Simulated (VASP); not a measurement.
# InAs (F-43m) in VASP: notebook

Runs on InAs. Level: LDA. Tasks: single point, relaxation of cell and atoms.

Program: VASP 6.6.1. These are calculated values, not measurements. Logs are shortened: lines on timing, memory, paths and dates and some standing lists are left out, and cuts for length are marked.

## 1. The cell of the first run

Symmetry: F-43m, No. 216, cubic system. The conventional cell has a = 6.027 Å, b = 6.027 Å, c = 6.027 Å, α = 90.00°, β = 90.00°, γ = 90.00°. In (site symmetry -43m) has 4 As at 2.61 Å within 3.4 Å. Within 3.4 Å of As (site symmetry -43m) lie 4 In at 2.61 Å.

## 2. Single point, LDA

Contents of INCAR:

```
PREC = Accurate ; ENCUT = 500
EDIFF = 1E-6 ; ISMEAR = -1
SIGMA = 0.15 ; LREAL = F
LASPH = T ; NELM = 120
ALGO = Normal ; ISIF = 2
LWAVE = F ; LCHARG = T
LELF = T ; LVHAR = T
NBANDS = 16 ; GGA_COMPAT = F
```

Contents of KPOINTS:

```
Automatic mesh
0
Gamma
  10 10 10
```

Contents of POSCAR:

```
InAs
1.0
    0.0000000000      3.0132574059      3.0132574059
    3.0132574059      0.0000000000      3.0132574059
    3.0132574059      3.0132574059      0.0000000000
In As
1 1
Direct
    0.2500000000      0.2500000000      0.2500000000
    0.0000000000      0.0000000000      0.0000000000
```

Potentials or basis: VASP PAW LDA potentials, release 64 (In_d, As).

Run with:

```console
cat potpaw_LDA.64/In_d/POTCAR potpaw_LDA.64/As/POTCAR > POTCAR
mpirun -np 1 vasp_std > vasp.out
```

OUTCAR:

```text
PREC = Accurate
   ENCUT = 500
   EDIFF = 1E-6
   ISMEAR = -1
   LREAL = F
   LASPH = T
   NELM = 120
   ISIF = 2

 ion  position               nearest neighbor table
   1  0.250  0.250  0.250-   2 2.61   2 2.61   2 2.61   2 2.61
   2  0.000  0.000  0.000-   1 2.61   1 2.61   1 2.61   1 2.61

  LATTYP: Found a face centered cubic cell.
 ALAT       =     6.0265148118

  Lattice vectors:

 A1 = (   0.0000000000,   3.0132574059,   3.0132574059)
 A2 = (   3.0132574059,   0.0000000000,   3.0132574059)
 A3 = (   3.0132574059,   3.0132574059,   0.0000000000)

Analysis of symmetry for initial positions (statically):
=====================================================================
 Subroutine PRICEL returns:
 Original cell was already a primitive cell.

 Routine SETGRP: Setting up the symmetry group for a
 face centered cubic supercell.

 Subroutine GETGRP returns: Found 24 space group operations
 (whereof 24 operations were pure point group operations)
 out of a pool of 48 trial point group operations.

The static configuration has the point symmetry T_d .

Analysis of symmetry for dynamics (positions and initial velocities):
=====================================================================
 Subroutine PRICEL returns:
 Original cell was already a primitive cell.

 Routine SETGRP: Setting up the symmetry group for a
 face centered cubic supercell.

 Subroutine GETGRP returns: Found 24 space group operations
 (whereof 24 operations were pure point group operations)
 out of a pool of 48 trial point group operations.

The dynamic configuration has the point symmetry T_d .

 Subroutine INISYM returns: Found 24 space group operations
 (whereof 24 operations are pure point group operations),
 and found     1 'primitive' translations

----------------------------------------------------------------------------------------

                                     Primitive cell

  volume of cell :      54.7191

  direct lattice vectors                    reciprocal lattice vectors
     0.000000000  3.013257406  3.013257406    -0.165933385  0.165933385  0.165933385
     3.013257406  0.000000000  3.013257406     0.165933385 -0.165933385  0.165933385
     3.013257406  3.013257406  0.000000000     0.165933385  0.165933385 -0.165933385

  length of vectors
     4.261389490  4.261389490  4.261389490     0.287405053  0.287405053  0.287405053

  position of ions in fractional coordinates (direct lattice)
     0.250000000  0.250000000  0.250000000
     0.000000000  0.000000000  0.000000000

  ion indices of the primitive-cell ions
   primitive index   ion index
                 1           1
                 2           2

----------------------------------------------------------------------------------------

 KPOINTS: Automatic mesh

Automatic generation of k-mesh.
 Grid dimensions read from file:
 generate k-points for:   10   10   10

 Generating k-lattice:

  Cartesian coordinates                     Fractional coordinates (reciprocal lattice)
    -0.016593338  0.016593338  0.016593338     0.100000000  0.000000000  0.000000000
     0.016593338 -0.016593338  0.016593338     0.000000000  0.100000000  0.000000000
     0.016593338  0.016593338 -0.016593338     0.000000000  0.000000000  0.100000000

  Length of vectors
     0.028740505  0.028740505  0.028740505

  Shift w.r.t. Gamma in fractional coordinates (k-lattice)
     0.000000000  0.000000000  0.000000000

 Subroutine IBZKPT returns following result:
 ===========================================

 Found     47 irreducible k-points:

 Following reciprocal coordinates:
            Coordinates               Weight
  0.000000  0.000000  0.000000      1.000000
  0.100000  0.000000  0.000000      8.000000
  0.200000  0.000000  0.000000      8.000000
  0.300000  0.000000  0.000000      8.000000
  0.400000  0.000000  0.000000      8.000000
  0.500000  0.000000  0.000000      4.000000
[... 16 lines left out ...]
  0.300000  0.300000  0.000000      6.000000
  0.400000  0.300000  0.000000     24.000000
 [... further k-points ...]
   k-points           NKPTS =     47   k-points in BZ     NKDIM =     47   number of bands    NBANDS=     16
   number of dos      NEDOS =    301   number of ions     NIONS =      2
   total plane-waves  NPLWV =  32768
   dimension x,y,z NGX =    32 NGY =   32 NGZ =   32
   dimension x,y,z NGXF=    64 NGYF=   64 NGZF=   64
   ions per type =               1   1
   NGX,Y,Z   is equivalent  to a cutoff of  12.48, 12.48, 12.48 a.u.
   NGXF,Y,Z  is equivalent  to a cutoff of  24.97, 24.97, 24.97 a.u.
 SYSTEM =  unknown system
   PREC   = accura    normal or accurate (medium, high low for compatibility)
   ISTART =      0    job   : 0-new  1-cont  2-samecut
   ICHARG =      2    charge: 1-file 2-atom 10-const
   ISPIN  =      1    spin polarized calculation?
   LNONCOLLINEAR =      F non collinear calculations
   LSORBIT =      F    spin-orbit coupling
   LASPH  =      T    aspherical Exc in radial PAW
   ENCUT  =  500.0 eV  36.75 Ry    6.06 a.u.   7.77  7.77  7.77*2*pi/ulx,y,z
   NELM   =    120;   NELMIN=  2; NELMDL= -5     # of ELM steps
   EDIFF  = 0.1E-05   stopping-criterion for ELM
   LREAL  =      F    real-space projection
   EDIFFG = 0.1E-04   stopping-criterion for IOM
   NSW    =      0    number of steps for IOM
   IBRION =     -1    ionic relax: 0-MD 1-quasi-New 2-CG
   NFREE  =      0    steps in history (QN), initial steepest desc. (CG)
   ISIF   =      2    stress and relaxation
   ISYM   =      2    0-nonsym 1-usesym 2-fastsym
   POTIM  = 0.5000    time-step for ionic-motion
   TEBEG  =    0.0;   TEEND  =   0.0 temperature during run
   PSTRESS=    0.0 pullay stress
   NELECT =      18.0000    total number of electrons
   NUPDOWN=      -1.0000    fix difference up-down
   EMIN   =  10.00;   EMAX   =-10.00  energy-range for DOS
   EFERMI =   0.00;   METHOD = LEGACY
   ISMEAR =    -1;   SIGMA  =   0.15  broadening in eV -4-tet -1-fermi 0-gaus
   EFERMI_NEDOS =   21; number of points for ismear=-14 and -15
   IALGO  =     38    algorithm
   IMIX   =      4    mixing-type and parameters
     AMIX     =   0.40;   BMIX     =  1.00
     AMIX_MAG =   1.60;   BMIX_MAG =  1.00
  volume/ion in A,a.u.               =      27.36       184.63
  Fermi-wavevector in a.u.,A,eV,Ry     =   1.130107  2.135592 17.376559  1.277141
  Thomas-Fermi vector in A             =   2.266802
   LORBIT       =      0    0 simple, 1 ext, 2 COOP (PROOUT), +10 PAW based schemes
   GGA     = CA    functional components
   LHFCALC =     F    Hartree Fock is set to
   AEXX    =    0.0000 exact exchange contribution
   IVDW    =     0    specifies the selected vdW correction
   LEPSILON=     F    determine dielectric tensor
   LRPA    =     F    only Hartree local field effects (RPA)
 non-spin polarized calculation
  energy-cutoff  :      500.00
  volume of cell :       54.72
 maximum number of plane-waves:      1411
   NGX = 15   NGY = 15   NGZ = 15

 number of electron      17.9999992 magnetization

 Free energy of the ion-electron system (eV)
  ---------------------------------------------------
  ext. energy  EPLUGINS =         0.00000000
  ---------------------------------------------------
  free energy    TOTEN  =        -9.03038214 eV

  energy without entropy =       -9.02668993  energy(sigma->0) =       -9.02853603

 E-fermi :   4.7890     XC(G=0):  -9.4560

 val. band max:        4.4419815108   @ k =   0.0000   0.0000   0.0000
 cond. band min:       5.2717554646   @ k =   0.5000   0.0000   0.0000
 fundamental gap:      0.8297739538
 Fermi energy:         4.7890367283

 k-point     1 :       0.0000    0.0000    0.0000
  band No.  band energies     occupation
      1      -9.9356      2.00000
      2      -9.9356      2.00000
      3      -9.9356      2.00000
      4      -9.8027      2.00000
      5      -9.8027      2.00000
      6      -7.5387      2.00000
[... 8 lines left out ...]
     15      14.1868      0.00000
     16      14.1868      0.00000

 k-point     2 :       0.1000    0.0000    0.0000
  band No.  band energies     occupation
      1      -9.9501      2.00000
      2      -9.9316      2.00000
      3      -9.9316      2.00000
      4      -9.8028      2.00000
      5      -9.8028      2.00000
      6      -7.4318      2.00000
[... 8 lines left out ...]
     15      13.4123      0.00000
     16      13.4123      0.00000

 k-point     3 :       0.2000    0.0000    0.0000
  band No.  band energies     occupation
      1      -9.9860      2.00000
      2      -9.9217      2.00000
      3      -9.9217      2.00000
      4      -9.8024      2.00000
      5      -9.8024      2.00000
      6      -7.1284      2.00000
[... 8 lines left out ...]
     15      12.9440      0.00000
     16      12.9440      0.00000

 k-point     4 :       0.3000    0.0000    0.0000
  band No.  band energies     occupation
      1     -10.0270      2.00000
      2      -9.9112      2.00000
      3      -9.9112      2.00000
      4      -9.8000      2.00000
      5      -9.8000      2.00000
      6      -6.6862      2.00000
[... 8 lines left out ...]
     15      13.2350      0.00000
     16      13.2350      0.00000

 k-point     5 :       0.4000    0.0000    0.0000
  band No.  band energies     occupation
      1     -10.0581      2.00000
      2      -9.9045      2.00000
      3      -9.9045      2.00000
      4      -9.7963      2.00000
      5      -9.7963      2.00000
      6      -6.2353      2.00000
[... 8 lines left out ...]
     15      14.2269      0.00000
     16      14.2269      0.00000

 k-point     6 :       0.5000    0.0000    0.0000
  band No.  band energies     occupation
      1     -10.0694      2.00000
      2      -9.9024      2.00000
      3      -9.9024      2.00000
      4      -9.7943      2.00000
      5      -9.7943      2.00000
      6      -6.0251      2.00000
[... 8 lines left out ...]
     15      15.1783      0.00000
     16      15.1783      0.00000

 k-point     7 :       0.1000    0.1000    0.0000
  band No.  band energies     occupation
      1      -9.9591      2.00000
      2      -9.9277      2.00000
      3      -9.9277      2.00000
      4      -9.8058      2.00000
      5      -9.8004      2.00000
      6      -7.3964      2.00000
[... 8 lines left out ...]
     15      12.7132      0.00000
     16      14.2942      0.00000

 k-point     8 :       0.2000    0.1000    0.0000
  band No.  band energies     occupation
      1      -9.9883      2.00000
      2      -9.9196      2.00000
      3      -9.9177      2.00000
      4      -9.8085      2.00000
      5      -9.7982      2.00000
      6      -7.1589      2.00000
[... 8 lines left out ...]
     15      13.5118      0.00000
     16      13.8823      0.00000

 k-point     9 :       0.3000    0.1000    0.0000
  band No.  band energies     occupation
      1     -10.0248      2.00000
      2      -9.9107      2.00000
      3      -9.9066      2.00000
      4      -9.8086      2.00000
      5      -9.7957      2.00000
      6      -6.7606      2.00000
[... 8 lines left out ...]
     15      13.4978      0.00000
     16      13.9313      0.00000
[... 172 lines left out ...]
 k-point    19 :       0.5000    0.2000    0.0000
  band No.  band energies     occupation
      1     -10.0836      2.00000
      2      -9.8914      2.00000
      3      -9.8826      2.00000
      4      -9.8123      2.00000
      5      -9.7909      2.00000
      6      -5.8714      2.00000
[... 8 lines left out ...]
     15      15.1351      0.00000
     16      15.3569      0.00000

 k-point    20 :      -0.4000    0.2000    0.0000
  band No.  band energies     occupation
      1     -10.0820      2.00000
      2      -9.8934      2.00000
      3      -9.8850      2.00000
      4      -9.8051      2.00000
      5      -9.7969      2.00000
      6      -5.8135      2.00000
[... 8 lines left out ...]
     15      13.8980      0.00000
     16      14.9013      0.00000

 k-point    21 :      -0.3000    0.2000    0.0000
  band No.  band energies     occupation
      1     -10.0660      2.00000
      2      -9.8967      2.00000
      3      -9.8929      2.00000
      4      -9.8039      2.00000
      5      -9.7999      2.00000
      6      -6.1079      2.00000
[... 8 lines left out ...]
     15      13.9707      0.00000
     16      15.3816      0.00000

 k-point    22 :      -0.2000    0.2000    0.0000
  band No.  band energies     occupation
      1     -10.0395      2.00000
      2      -9.9051      2.00000
      3      -9.9023      2.00000
      4      -9.8073      2.00000
      5      -9.7979      2.00000
      6      -6.5365      2.00000
[... 8 lines left out ...]
     15      14.1657      0.00000
     16      14.9645      0.00000

 k-point    23 :       0.3000    0.3000    0.0000
  band No.  band energies     occupation
      1     -10.0729      2.00000
      2      -9.8803      2.00000
      3      -9.8803      2.00000
      4      -9.8283      2.00000
      5      -9.7870      2.00000
      6      -6.4033      2.00000
[... 8 lines left out ...]
     15      15.1096      0.00000
     16      16.2343      0.00000

 k-point    24 :       0.4000    0.3000    0.0000
  band No.  band energies     occupation
      1     -10.0946      2.00000
      2      -9.8726      2.00000
      3      -9.8699      2.00000
      4      -9.8313      2.00000
      5      -9.7846      2.00000
      6      -6.0431      2.00000
[... 8 lines left out ...]
     15      15.5737      0.00000
     16      16.4386      0.00000

 [... further k-points ...]

------------------------ aborting loop because EDIFF is reached ----------------------------------------

  FORCE on cell =-STRESS in cart. coord.  units (eV):
  Direction    XX          YY          ZZ          XY          YZ          ZX
  --------------------------------------------------------------------------------------
  -------------------------------------------------------------------------------------
  Total        0.0510273      0.0510273      0.0510273      0.0000000      0.0000000     -0.0000000
  in kB        1.4940812      1.4940812      1.4940812      0.0000000      0.0000000     -0.0000000
  external PRESSURE =       1.4940812 kB  Pullay stress =       0.0000000 kB

 VOLUME and BASIS-vectors are now :
 -----------------------------------------------------------------------------
  energy-cutoff  :      500.00
  volume of cell :       54.72
      direct lattice vectors                 reciprocal lattice vectors
     0.000000000  3.013257406  3.013257406    -0.165933385  0.165933385  0.165933385
     3.013257406  0.000000000  3.013257406     0.165933385 -0.165933385  0.165933385
     3.013257406  3.013257406  0.000000000     0.165933385  0.165933385 -0.165933385

 POSITION                                       TOTAL-FORCE (eV/Angst)
 -----------------------------------------------------------------------------------
      1.50663      1.50663      1.50663         0.000000      0.000000      0.000000
      0.00000      0.00000      0.00000        -0.000000     -0.000000     -0.000000
 -----------------------------------------------------------------------------------
    total drift:                                0.000000      0.000000      0.000000

  FREE ENERGIE OF THE ION-ELECTRON SYSTEM (eV)
  ---------------------------------------------------
  free  energy   TOTEN  =        -9.0303821364 eV

  energy  without entropy=       -9.0266899306  energy(sigma->0) =       -9.02853603
```

It took 25 s on 1 thread of Intel Xeon 8481C, shared host; peak memory 0.18 GiB.

What came out:

| Property | Result |
| --- | --- |
| Free energy | -9.0304 eV |
| Pressure | 0.1 GPa |
| Band gap on the k mesh | zero (filled and empty bands touch) |

Caveat: semilocal functionals underestimate gaps, and a narrow one can read as zero; spin-orbit coupling is left out, which moves the levels of the heavy elements.

## 3. Relaxation of cell and atoms, LDA

This run uses another cell than the first one, of 28.47 Å³/atom.

Contents of INCAR:

```
  PREC = Accurate
  ENCUT = 500
  EDIFF = 1E-7
  ISMEAR = 0
  SIGMA = 0.1
  LREAL = F
  LASPH = T
  NELM = 120
  ALGO = Normal
  ISIF = 3
  LWAVE = F
  LCHARG = F
  IBRION = 2
  NSW = 100
  EDIFFG = -0.002
  GGA_COMPAT = F
  NELMIN = 4
```

KPOINTS is that of step 2.

Contents of POSCAR:

```
InAs
1.0
    0.0000000000      3.0535616600      3.0535616600
    3.0535616600      0.0000000000      3.0535616600
    3.0535616600      3.0535616600      0.0000000000
In As
1 1
Direct
    0.2500000000      0.2500000000      0.2500000000
    0.0000000000      0.0000000000      0.0000000000
```

Potentials or basis: VASP PAW LDA potentials, release 64 (In_d, As).

Run with:

```console
cat potpaw_LDA.64/In_d/POTCAR potpaw_LDA.64/As/POTCAR > POTCAR
mpirun -np 1 vasp_std > vasp.out
```

Wall time 78 s (1 thread of Intel Xeon (Emerald Rapids), shared host); peak memory 0.18 GiB.

It converged, with:

```yaml
Free_energy: -9.0296 eV
Relaxed_volume: 27.42 Å³/atom
Relaxed_cell: a = 4.265 Å, b = 4.265 Å, c = 4.265 Å, α = 60.00°, β = 60.00°, γ = 60.00°
Space_group_after_relaxing_to_0.1_Å: F-43m (No. 216)
Energy_gained_by_relaxing: 7.0 meV/atom
Ionic_steps: 6
Pressure_after_relaxing: 0.0 GPa
Band_gap_on_the_k_mesh: zero (filled and empty bands touch)
```

The path:
```csv
step,energy change (eV),largest force (eV/Å),pressure (GPa),volume (Å³)
1,0.0000,0.0000,-2.07,56.94
2,-0.0112,0.0000,1.02,53.96
3,-0.0140,0.0000,-0.01,54.85
4,-0.0140,0.0000,0.04,54.81
5,-0.0140,0.0000,-0.02,54.87
6,-0.0140,0.0000,0.00,54.85
```

Final structure:
```xyz
2
Lattice="0.0000 3.0156 3.0156 3.0156 0.0000 3.0156 3.0156 3.0156 0.0000" Properties=species:S:1:pos:R:3 pbc="T T T"
In    1.5078    1.5078    1.5078
As    0.0000    3.0156    3.0156
```

Levels at points of the mesh, in eV from the Fermi level:
```csv
k point,band 7,band 8,band 9,band 10,band 11,band 12
"(0.00, 0.00, 0.00)",-0.40,-0.04,-0.04,-0.04,3.79,3.79
"(0.50, 0.00, 0.00)",-5.92,-1.05,-1.05,0.78,4.57,4.57
"(0.50, 0.50, 0.00)",-5.99,-2.41,-2.41,1.37,1.92,9.01
```

Caveat: semilocal functionals underestimate gaps, and a narrow one can read as zero; spin-orbit coupling is left out, which moves the levels of the heavy elements.

The gap in the log of VASP goes by the Fermi energy; the results here count the filled bands.